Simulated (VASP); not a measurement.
# ScTl2Co3 in VASP: further runs

Aim: see how the results for ScTl2Co3 move with the level of theory and the settings. Levels: r2SCAN, RPBE+U. Tasks: single point.

Everything below comes from runs of VASP 6.6.1. Logs are shortened: lines on timing, memory, paths and dates and some standing lists are left out, and cuts for length are marked.

### Step 1. The cell of the first run

It takes space group P6/mmm (No. 191, hexagonal). The conventional cell has a = 5.319 Å, b = 5.319 Å, c = 4.140 Å, α = 90.00°, β = 90.00°, γ = 120.00°. Within 4.2 Å of Sc (site symmetry 6/mmm) lie 6 Tl at 3.07 Å and 12 Co at 3.37 Å and 2 Sc at 4.14 Å. Co (site symmetry mmm) has 4 Tl at 2.58 Å and 4 Co at 2.66 Å and 4 Sc at 3.37 Å within 3.4 Å. Tl (site symmetry -6m2) has 6 Co at 2.58 Å and 3 Tl at 3.07 Å and 3 Sc at 3.07 Å within 3.4 Å.

### Step 2. Single point, r2SCAN

Contents of POSCAR:

```
ScTl2Co3
1.0
    5.3186929982      0.0000000000      0.0000000000
   -2.6593464991      4.6061232513      0.0000000000
    0.0000000000      0.0000000000      4.1400449833
Sc Co Tl
1 3 2
Direct
    0.0000000000      0.0000000000      0.0000000000
    0.5000000000      0.0000000000      0.5000000000
    0.5000000000      0.5000000000      0.5000000000
    0.0000000000      0.5000000000      0.5000000000
    0.3333333333      0.6666666667      0.0000000000
    0.6666666667      0.3333333333      0.0000000000
```

Contents of INCAR.step1:

```
SYSTEM = ScTl2Co3
  PREC = Accurate
  ENCUT = 520
  ISMEAR = -1
  SIGMA = 0.042
  LREAL = .False.
  LASPH = .True.
  NELM = 100
  NBANDS = 41
  GGA = PE
  ALGO = Normal
  EDIFF = 1E-4
  LWAVE = .True.
  LCHARG = .False.
```

Contents of INCAR.step2:

```
SYSTEM = ScTl2Co3
  PREC = Accurate
  ENCUT = 520
  EDIFF = 1E-7
  ISMEAR = -1
  SIGMA = 0.042
  LREAL = .False.
  LASPH = .True.
  NELM = 100
  ALGO = Normal
  ISIF = 2
  LWAVE = .False.
  LCHARG = .False.
  METAGGA = R2SCAN
  LMIXTAU = .True.
  NBANDS = 41
  ISTART = 1
```

Contents of KPOINTS:

```
Automatic mesh
0
Gamma
  4 4 5
  0 0 0
```

Potentials or basis: VASP PAW PBE potentials, release 64 (Sc_sv, Co, Tl_d).

Run with:

```sh
$ cat potpaw_PBE.64/Sc_sv/POTCAR potpaw_PBE.64/Co/POTCAR potpaw_PBE.64/Tl_d/POTCAR > POTCAR
$ cp INCAR.step1 INCAR
$ mpirun -np 1 vasp_std > vasp.out
$ cp INCAR.step2 INCAR
$ mpirun -np 1 vasp_std > vasp.out
```

OUTCAR:

```text
SYSTEM = ScTl2Co3
   PREC = Accurate
   ENCUT = 520
   EDIFF = 1E-7
   ISMEAR = -1
   LREAL = .False.
   LASPH = .True.
   NELM = 100
   ISIF = 2
   METAGGA = R2SCAN
   ISTART = 1

 ion  position               nearest neighbor table
   1  0.000  0.000  0.000-   5 3.07   6 3.07   5 3.07   6 3.07   6 3.07   5 3.07
   2  0.500  0.000  0.500-   5 2.58   6 2.58   5 2.58   6 2.58   3 2.66   4 2.66   3 2.66   4 2.66

   3  0.500  0.500  0.500-   5 2.58   6 2.58   5 2.58   6 2.58   2 2.66   2 2.66   4 2.66   4 2.66

   4  0.000  0.500  0.500-   5 2.58   6 2.58   5 2.58   6 2.58   2 2.66   2 2.66   3 2.66   3 2.66

   5  0.333  0.667  0.000-   2 2.58   2 2.58   4 2.58   4 2.58   3 2.58   3 2.58   6 3.07   1 3.07
                             6 3.07   1 3.07   1 3.07   6 3.07
   6  0.667  0.333  0.000-   2 2.58   2 2.58   4 2.58   4 2.58   3 2.58   3 2.58   5 3.07   1 3.07
                             5 3.07   1 3.07   1 3.07   5 3.07

  LATTYP: Found a hexagonal cell.
 ALAT       =     5.3186929982
 C/A-ratio  =     0.7783951780

  Lattice vectors:

 A1 = (   5.3186929982,   0.0000000000,   0.0000000000)
 A2 = (  -2.6593464991,   4.6061232513,   0.0000000000)
 A3 = (   0.0000000000,   0.0000000000,   4.1400449833)

Analysis of symmetry for initial positions (statically):
=====================================================================
 Subroutine PRICEL returns:
 Original cell was already a primitive cell.

 Routine SETGRP: Setting up the symmetry group for a
 hexagonal supercell.

 Subroutine GETGRP returns: Found 24 space group operations
 (whereof 24 operations were pure point group operations)
 out of a pool of 24 trial point group operations.

The static configuration has the point symmetry D_6h.

Analysis of symmetry for dynamics (positions and initial velocities):
=====================================================================
 Subroutine PRICEL returns:
 Original cell was already a primitive cell.

 Routine SETGRP: Setting up the symmetry group for a
 hexagonal supercell.

 Subroutine GETGRP returns: Found 24 space group operations
 (whereof 24 operations were pure point group operations)
 out of a pool of 24 trial point group operations.

The dynamic configuration has the point symmetry D_6h.

 Subroutine INISYM returns: Found 24 space group operations
 (whereof 24 operations are pure point group operations),
 and found     1 'primitive' translations

----------------------------------------------------------------------------------------

                                     Primitive cell

  volume of cell :     101.4251

  direct lattice vectors                    reciprocal lattice vectors
     5.318692998  0.000000000  0.000000000     0.188016116  0.108551155  0.000000000
    -2.659346499  4.606123251  0.000000000     0.000000000  0.217102310  0.000000000
     0.000000000  0.000000000  4.140044983     0.000000000  0.000000000  0.241543269

  length of vectors
     5.318692998  5.318692998  4.140044983     0.217102310  0.217102310  0.241543269

  position of ions in fractional coordinates (direct lattice)
     0.000000000  0.000000000  0.000000000
     0.500000000  0.000000000  0.500000000
     0.500000000  0.500000000  0.500000000
     0.000000000  0.500000000  0.500000000
     0.333333333  0.666666667  0.000000000
     0.666666667  0.333333333  0.000000000

  ion indices of the primitive-cell ions
   primitive index   ion index
                 1           1
                 2           2
                 3           3
                 4           4
                 5           5
                 6           6

----------------------------------------------------------------------------------------

 KPOINTS: Automatic mesh

Automatic generation of k-mesh.
 Grid dimensions read from file:
 generate k-points for:    4    4    5

 Generating k-lattice:

  Cartesian coordinates                     Fractional coordinates (reciprocal lattice)
     0.047004029  0.027137789  0.000000000     0.250000000  0.000000000  0.000000000
     0.000000000  0.054275578  0.000000000     0.000000000  0.250000000  0.000000000
     0.000000000  0.000000000  0.048308654     0.000000000  0.000000000  0.200000000

  Length of vectors
     0.054275578  0.054275578  0.048308654

  Shift w.r.t. Gamma in fractional coordinates (k-lattice)
     0.000000000  0.000000000  0.000000000

 Subroutine IBZKPT returns following result:
 ===========================================

 Found     12 irreducible k-points:

 Following reciprocal coordinates:
            Coordinates               Weight
  0.000000  0.000000  0.000000      1.000000
  0.250000  0.000000  0.000000      6.000000
  0.500000  0.000000  0.000000      3.000000
  0.250000  0.250000  0.000000      6.000000
  0.000000  0.000000  0.200000      2.000000
  0.250000  0.000000  0.200000     12.000000
  0.500000  0.000000  0.200000      6.000000
  0.250000  0.250000  0.200000     12.000000
[... 32 lines left out ...]
   PSTRESS=    0.0 pullay stress
   NELECT =      64.0000    total number of electrons
   NUPDOWN=      -1.0000    fix difference up-down
   EMIN   =  10.00;   EMAX   =-10.00  energy-range for DOS
   EFERMI =   0.00;   METHOD = LEGACY
   ISMEAR =    -1;   SIGMA  =   0.04  broadening in eV -4-tet -1-fermi 0-gaus
   EFERMI_NEDOS =   21; number of points for ismear=-14 and -15
   IALGO  =     38    algorithm
   IMIX   =      4    mixing-type and parameters
     AMIX     =   0.40;   BMIX     =  1.00
     AMIX_MAG =   1.60;   BMIX_MAG =  1.00
  volume/ion in A,a.u.               =      16.90       114.08
  Fermi-wavevector in a.u.,A,eV,Ry     =   1.404170  2.653496 26.826511  1.971693
  Thomas-Fermi vector in A             =   2.526758
   LORBIT       =      0    0 simple, 1 ext, 2 COOP (PROOUT), +10 PAW based schemes
   METAGGA = R2SCAN    functional components
   LHFCALC =     F    Hartree Fock is set to
   AEXX    =    0.0000 exact exchange contribution
   IVDW    =     0    specifies the selected vdW correction
   LEPSILON=     F    determine dielectric tensor
   LRPA    =     F    only Hartree local field effects (RPA)
 non-spin polarized calculation
  energy-cutoff  :      520.00
  volume of cell :      101.43
 maximum number of plane-waves:      2753
 NGX is ok and might be reduce to    40
   NGX = 19   NGY = 19   NGZ = 15

 number of electron      64.0000031 magnetization

 Free energy of the ion-electron system (eV)
  ---------------------------------------------------
  ext. energy  EPLUGINS =         0.00000000
  ---------------------------------------------------
  free energy    TOTEN  =      -153.92029757 eV

  energy without entropy =     -153.85579300  energy(sigma->0) =     -153.88804529

 E-fermi :   8.0357     XC(G=0): -12.6637

 val. band max:        8.0343128659   @ k =   0.2500   0.0000   0.4000
 cond. band min:       8.0807644798   @ k =   0.2500   0.2500   0.2000
 fundamental gap:      0.0464516139
 Fermi energy:         8.0356606562

 k-point     1 :       0.0000    0.0000    0.0000
  band No.  band energies     occupation
      1     -44.5472      2.00000
      2     -22.1983      2.00000
      3     -22.1982      2.00000
      4     -22.1253      2.00000
      5      -4.5814      2.00000
      6      -4.3504      2.00000
[... 33 lines left out ...]
     40      12.0205      0.00000
     41      12.0205      0.00000

 k-point     2 :       0.2500    0.0000    0.0000
  band No.  band energies     occupation
      1     -44.5471      2.00000
      2     -22.1995      2.00000
      3     -22.1981      2.00000
      4     -22.1253      2.00000
      5      -4.5645      2.00000
      6      -4.4986      2.00000
[... 33 lines left out ...]
     40      12.3459      0.00000
     41      12.9356      0.00000

 k-point     3 :       0.5000    0.0000    0.0000
  band No.  band energies     occupation
      1     -44.5471      2.00000
      2     -22.2006      2.00000
      3     -22.1979      2.00000
      4     -22.1254      2.00000
      5      -4.6625      2.00000
      6      -4.5876      2.00000
[... 347 lines left out ...]
      2     -22.1990      2.00000
      3     -22.1966      2.00000
      4     -22.1382      2.00000
      5      -4.6426      2.00000
      6      -4.5599      2.00000
[... 33 lines left out ...]
     40      10.6995      0.00000
     41      11.8517      0.00000

 k-point    12 :       0.2500    0.2500    0.4000
  band No.  band energies     occupation
      1     -44.5465      2.00000
      2     -22.1985      2.00000
      3     -22.1972      2.00000
      4     -22.1382      2.00000
      5      -4.6774      2.00000
      6      -4.4960      2.00000
[... 33 lines left out ...]
     40      10.9582      0.00000
     41      12.1473      0.00000

------------------------ aborting loop because EDIFF is reached ----------------------------------------

  FORCE on cell =-STRESS in cart. coord.  units (eV):
  Direction    XX          YY          ZZ          XY          YZ          ZX
  --------------------------------------------------------------------------------------
  -------------------------------------------------------------------------------------
  Total        0.2829358      0.2829358      0.2504679      0.0000000     -0.0000000      0.0000000
  in kB        4.4694391      4.4694391      3.9565540      0.0000000     -0.0000000      0.0000000
  external PRESSURE =       4.2984774 kB  Pullay stress =       0.0000000 kB

 VOLUME and BASIS-vectors are now :
 -----------------------------------------------------------------------------
  energy-cutoff  :      520.00
  volume of cell :      101.43
      direct lattice vectors                 reciprocal lattice vectors
     5.318692998  0.000000000  0.000000000     0.188016116  0.108551155  0.000000000
    -2.659346499  4.606123251  0.000000000     0.000000000  0.217102310  0.000000000
     0.000000000  0.000000000  4.140044983     0.000000000  0.000000000  0.241543269

 POSITION                                       TOTAL-FORCE (eV/Angst)
 -----------------------------------------------------------------------------------
      0.00000      0.00000      0.00000        -0.000000      0.000000      0.000000
      2.65935      0.00000      2.07002        -0.000000      0.000000      0.000000
      1.32967      2.30306      2.07002        -0.000000      0.000000      0.000000
     -1.32967      2.30306      2.07002        -0.000000      0.000000      0.000000
     -0.00000      3.07075      0.00000        -0.000000      0.000000     -0.000000
      2.65935      1.53537      0.00000         0.000000      0.000000      0.000000
 -----------------------------------------------------------------------------------
    total drift:                               -0.000000     -0.000000      0.000000

  FREE ENERGIE OF THE ION-ELECTRON SYSTEM (eV)
  ---------------------------------------------------
  free  energy   TOTEN  =      -153.9202975678 eV

  energy  without entropy=     -153.8557930033  energy(sigma->0) =     -153.88804529
```

It took 14 min on 1 thread of Intel Xeon 8259CL, shared host; peak memory 0.26 GiB.

Results:

| Item | Value |
| --- | --- |
| Free energy | -153.9203 eV |
| Pressure | 0.4 GPa |
| Band gap on the k mesh | zero (bands 32 and 33 overlap by 0.51 eV) |

Caveat: the PAW data sets were made with another functional, which shifts forces and pressure a little; spin-orbit coupling is left out, which moves the levels of the heavy elements; the run has no spin polarisation. Spin polarisation is off, so any magnetic state and its effect on volume and gap are missing.

### Step 3. Single point, RPBE+U

This run uses another cell than the first one, of 18.22 Å³/atom.

Contents of INCAR:

```
SYSTEM = ScTl2Co3
PREC     = Accurate       ! precision mode
ENCUT    = 520            ! plane-wave cutoff, eV
EDIFF    = 1E-6           ! SCF threshold, eV
ISMEAR   = -1             ! smearing method
SIGMA    = 0.042          ! smearing width, eV
LREAL    = .False.        ! projectors in reciprocal space
LASPH    = .True.         ! aspherical terms in the spheres
NELM     = 150            ! most SCF steps
ALGO     = Normal         ! electronic algorithm
ISIF     = 2              ! what is computed and relaxed
LWAVE    = .False.        ! write WAVECAR
LCHARG   = .False.        ! write CHGCAR
LMAXMIX  = 4              ! l up to which the mixer works
LDAU     = .True.         ! DFT+U
LDAUTYPE = 2            
LDAUL    = 2 -1 -1        ! shell
LDAUU    = 3 0 0          ! U, eV
LDAUJ    = 0 0 0        
LDAUPRINT= 1            
GGA      = RP             ! functional
NBANDS   = 41             ! bands
```

Contents of KPOINTS:

```
regular mesh
0
Gamma
  4 4 5
  0 0 0
```

Changes to POSCAR since step 2:

```diff
@@ -2,5 +2,5 @@
 1.0
-    5.3186929982      0.0000000000      0.0000000000
-   -2.6593464991      4.6061232513      0.0000000000
-    0.0000000000      0.0000000000      4.1400449833
+    5.4716966495      0.0000000000      0.0000000000
+   -2.7358483247      4.7386283002      0.0000000000
+    0.0000000000      0.0000000000      4.2151117543
 Sc Co Tl
```

Potentials or basis: VASP PAW PBE potentials, release 64 (Sc_sv, Co, Tl_d).

Run with:

```sh
$ cat potpaw_PBE.64/Sc_sv/POTCAR potpaw_PBE.64/Co/POTCAR potpaw_PBE.64/Tl_d/POTCAR > POTCAR
$ mpirun -np 1 vasp_std > vasp.out
```

Wall time 3.1 min (1 thread of Intel Xeon 8259CL, shared host); peak memory 0.25 GiB.

The run converged. Its results:

```
Free energy            : -25.1432 eV
Pressure               : -0.3 GPa
Band gap on the k mesh : zero (bands 32 and 33 overlap by 0.46 eV)
```

Levels at points of the mesh, in eV from the Fermi level:
| k point | band 30 | band 31 | band 32 | band 33 | band 34 | band 35 |
| --- | --- | --- | --- | --- | --- | --- |
| (0.00, 0.00, 0.00) | -0.17 | -0.17 | 0.18 | 0.18 | 0.52 | 0.89 |
| (0.50, 0.00, 0.00) | -0.41 | -0.18 | -0.16 | 0.89 | 0.92 | 0.95 |

Eigenvalues of the final occupation matrices:
```tsv
site	spin	trace	eigenvalues
site 1 d	1	0.37	0.04 0.08 0.08 0.08 0.08
site 1 d	2	0.37	0.04 0.08 0.08 0.08 0.08
```

Caveat: the PAW data sets were made with another functional, which shifts forces and pressure a little; spin-orbit coupling is left out, which moves the levels of the heavy elements; the run has no spin polarisation; U without spin polarisation on a metal has little footing; the U is typed as a test and isn't derived for this compound. Spin polarisation is off, so any magnetic state and its effect on volume and gap are missing.

### Step 4. Single point, r2SCAN

Contents of POSCAR:

```
ScTl2Co3
1.0
    5.3292829009     -0.0025440908      0.0000000000
   -2.6668446977      4.6140223307      0.0000000000
    0.0000000000      0.0000000000      4.1224817514
Sc Co Tl
1 3 2
Direct
    0.0000000000      0.0000000000      0.0000000000
    0.5000000000      0.0000000000      0.5000000000
    0.5000000000      0.5000000000      0.5000000000
    0.0000000000      0.5000000000      0.5000000000
    0.3333630391      0.6666369609      0.0000000000
    0.6666369609      0.3333630391      0.0000000000
```

Contents of INCAR.step1:

```
PREC = Accurate
ENCUT = 520
ISMEAR = -1
SIGMA = 0.042
LREAL = False
LASPH = True
NELM = 60
NBANDS = 41
ISYM = 0
GGA = PE
ALGO = Normal
EDIFF = 1E-4
LWAVE = True
LCHARG = False
```

Contents of INCAR.step2:

```
PREC = Accurate
ENCUT = 520
EDIFF = 1E-6
ISMEAR = -1
SIGMA = 0.042
LREAL = False
LASPH = True
NELM = 60
ALGO = Normal
ISIF = 2
LWAVE = False
LCHARG = False
METAGGA = R2SCAN
LMIXTAU = True
NBANDS = 41
ISYM = 0
ISTART = 1
```

Contents of KPOINTS:

```
Automatic mesh
0
Gamma
  4 4 5
  0.5 0.5 0.5
```

Run with:

```sh
$ cat potpaw_PBE.64/Sc_sv/POTCAR potpaw_PBE.64/Co/POTCAR potpaw_PBE.64/Tl_d/POTCAR > POTCAR
$ cp INCAR.step1 INCAR
$ mpirun -np 1 vasp_std > vasp.out
$ cp INCAR.step2 INCAR
$ mpirun -np 1 vasp_std > vasp.out
```

It took 23 min on 1 thread of Intel Xeon 8259CL, shared host; peak memory 0.33 GiB.

Results (log left out):

```
Free energy            : -153.9726 eV
Pressure               : 0.4 GPa
Band gap on the k mesh : zero (bands 32 and 33 overlap by 0.41 eV)
```

Levels at points of the mesh, in eV from the Fermi level:
| k point | band 30 | band 31 | band 32 | band 33 | band 34 | band 35 |
| --- | --- | --- | --- | --- | --- | --- |
| (0.12, 0.12, 0.10) | -0.32 | -0.14 | -0.10 | 0.32 | 0.85 | 0.98 |

Caveat: the PAW data sets were made with another functional, which shifts forces and pressure a little; spin-orbit coupling is left out, which moves the levels of the heavy elements; the run has no spin polarisation.

### Step 5. Single point, r2SCAN

Contents of POSCAR:

```
ScTl2Co3
1.0
    5.3292859784     -0.0025448919      0.0000000000
   -2.6668469302      4.6140245954      0.0000000000
    0.0000000000      0.0000000000      4.1224730488
Sc Co Tl
1 3 2
Direct
    0.0000000000      0.0000000000      0.0000000000
    0.5000000000      0.0000000000      0.5000000000
    0.5000000000      0.5000000000      0.5000000000
    0.0000000000      0.5000000000      0.5000000000
    0.3333629192      0.6666370808      0.0000000000
    0.6666370808      0.3333629192      0.0000000000
```

Contents of INCAR.step1:

```
  ALGO = Normal
  EDIFF = 1E-4
  ENCUT = 520
  GGA = PE
  ISMEAR = -1
  ISYM = 0
  LASPH = True
  LCHARG = False
  LREAL = False
  LWAVE = True
  NBANDS = 41
  NELM = 80
  PREC = Accurate
  SIGMA = 0.042
```

Contents of INCAR.step2:

```
  ALGO = Normal
  EDIFF = 1E-6
  ENCUT = 520
  ISIF = 2
  ISMEAR = -1
  ISTART = 1
  ISYM = 0
  LASPH = True
  LCHARG = False
  LMIXTAU = True
  LREAL = False
  LWAVE = False
  METAGGA = R2SCAN
  NBANDS = 41
  NELM = 80
  PREC = Accurate
  SIGMA = 0.042
```

KPOINTS is that of step 4.

Run with:

```sh
$ cat potpaw_PBE.64/Sc_sv/POTCAR potpaw_PBE.64/Co/POTCAR potpaw_PBE.64/Tl_d/POTCAR > POTCAR
$ cp INCAR.step1 INCAR
$ mpirun -np 1 vasp_std > vasp.out
$ cp INCAR.step2 INCAR
$ mpirun -np 1 vasp_std > vasp.out
```

Wall time 24 min (1 thread of Intel Xeon 8259CL, shared host); peak memory 0.33 GiB.

It converged, with:

```yaml
Free_energy: -153.9726 eV
Pressure: 0.4 GPa
Band_gap_on_the_k_mesh: zero (bands 32 and 33 overlap by 0.41 eV)
```

Levels at points of the mesh, in eV from the Fermi level:
```csv
k point,band 29,band 30,band 31,band 32,band 33,band 34,band 35,band 36
"(0.12, 0.12, 0.10)",-0.36,-0.32,-0.14,-0.10,0.32,0.85,0.98,1.24
```

Caveat: the PAW data sets were made with another functional, which shifts forces and pressure a little; spin-orbit coupling is left out, which moves the levels of the heavy elements; the run has no spin polarisation. Spin polarisation is off, so any magnetic state and its effect on volume and gap are missing.

### Step 6. The runs side by side

```tsv
level	U	cell	k mesh	gap on the mesh (eV)	pressure (GPa)
r2SCAN	-	a = 5.319, b = 5.319, c = 4.140 Å, angles 90.0, 90.0, 120.0°, 6 atoms	4 × 4 × 5	none	0.4
RPBE+U	Sc d U = 3.0 eV	a = 5.472, b = 5.472, c = 4.215 Å, angles 90.0, 90.0, 120.0°, 6 atoms	4 × 4 × 5	none	-0.3
r2SCAN	-	a = 5.329, b = 5.329, c = 4.122 Å, angles 90.0, 90.0, 120.1°, 6 atoms	4 × 4 × 5, shifted	none	0.4
```

Alike in all rows: task single point; potentials or basis VASP PAW PBE potentials, release 64 (Sc_sv, Co, Tl_d); no spin polarisation; cutoff (eV) 520; smearing fermi-dirac 0.042 eV.

Caveats: the PAW data sets were made with another functional, which shifts forces and pressure a little; spin-orbit coupling is left out, which moves the levels of the heavy elements; the run has no spin polarisation; U without spin polarisation on a metal has little footing (at least some runs); the U is typed as a test and isn't derived for this compound (at least some runs).

Total energies depend on the potentials used, so only differences within one code and one set of settings carry meaning.

The gap in the log of VASP goes by the Fermi energy; the results here count the filled bands.